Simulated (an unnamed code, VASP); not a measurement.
## Bi in VASP and in the unnamed code

```
Bi
1.0
    -1.98143    1.98143    1.98143
     1.98143   -1.98143    1.98143
     1.98143    1.98143   -1.98143
Bi
1
Direct
  0.00000 0.00000 0.00000
```

Alike in both runs: task relaxation of cell and atoms; functional RPBE; dispersion D3(BJ); k mesh 9 × 9 × 9; occupations fermi-dirac, width 0.05 eV; no spin polarisation.

|  | VASP | unnamed code |
| --- | --- | --- |
| version | VASP 6.6.1 | unnamed code |
| potentials or method | VASP PAW PBE potentials, release 64 (Bi_d) | unnamed-code PAW |
| plane-wave cutoff (eV) | 600 | 420 |
| valence electrons in the cell | 15 | 15 |

```csv
,VASP,unnamed code,unnamed code less VASP
"gap on the k mesh at the Fermi level, each at its own relaxed structure (eV)",none,none,-
relaxed volume (Å³/atom),22.51,22.51,+0.005
relaxed cell length with the largest relative difference (Å),3.081,3.081,+0.0002
```

VASP's potentials were made for PBE, not for RPBE. A gap of «none» marks a metal or a gap that the smearing closes.

Spin-orbit coupling is off throughout. Noted on VASP's run: the volume moved by over 15 %. Noted on the unnamed code's run: the volume moved by over 15 %; the plane-wave basis is chosen anew once the cell has moved, so the energies of steps on either side of that aren't comparable.

How long it took:

- unnamed code: 4.6 s of wall time on 2 threads of an Intel Xeon at 2.7 GHz, started by `dft run input.yaml --threads 2 --pin off --max-ram 5632MiB --backend cpu --events-out ev --progress --plain --runs-dir out`.

Each time is that of a single run on a shared host, so it is rough. The unnamed code's time covers its whole relaxation, of 6 steps. The unnamed code was a development build. These times show the scale of the cost.
